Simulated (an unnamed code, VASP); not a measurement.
AlGaN2 in VASP and in the unnamed code

```xyz
16
Lattice="3.2165 0.0000 0.0000 0.0000 3.2165 0.0000 0.0000 0.0000 17.5900" Properties=species:S:1:pos:R:3 pbc="T T T"
Ga    0.0000    0.0000    0.5980
Ga    1.6083    1.6083    2.7834
Ga    0.0000    0.0000    4.9198
Ga    1.6083    1.6083    7.1206
N     0.0000    1.6083    1.6739
N     1.6083    3.2165    3.8140
N     0.0000    1.6083    5.9542
N     1.6083    3.2165    8.3494
N     0.0000    1.6083    8.7293
N     1.6083    0.0000   10.9690
N     0.0000    1.6083   12.9199
N     1.6083    0.0000   14.8788
Al    1.6083    1.6083    9.8149
Al    0.0000    0.0000   11.8810
Al    1.6083    1.6083   13.8306
Al    0.0000    0.0000   15.8069
```

Alike in both runs: functional PBE; k mesh 8 × 8 × 2; occupations gaussian, width 0.03 eV; no spin polarisation.

The unnamed code relaxed the structure, and its values are those at the end. VASP's run is a single point on that final structure, the one shown.

|  | VASP | unnamed code |
| --- | --- | --- |
| version | VASP 6.6.1 | unnamed code |
| potentials or method | VASP PAW PBE potentials, release 64 (Ga_d, N, Al), cutoff 520 eV | scalar-relativistic, plane waves, PAW |
| valence electrons in the cell | 104 | 104 |

```csv
,VASP,unnamed code,unnamed code less VASP
gap on the k mesh at the Fermi level (eV),none,none,-
rms of the force components (eV/Å),0.008,0.001,-0.0066
```

A gap of «none» marks a metal or a gap that the smearing closes.

Run times:

|  | VASP | unnamed code |
| --- | --- | --- |
| wall time | not given | 77 s |
| run on | 1 core | 4 threads |
| processor | virtual AMD Turin | Intel Xeon 6975P-C (Granite Rapids) |
| launch command | `mpirun -np 1 vasp_std > vasp.out` | `dft run input.yaml --threads 4 --pin off --max-ram 10240MiB --backend cpu --events-out ev --progress --plain --runs-dir out` |

Each time is that of a single run on a host shared with other jobs, which can slow it. The unnamed code's time covers its whole relaxation, of 9 steps. The unnamed code was a development build. These times show the scale of the cost.
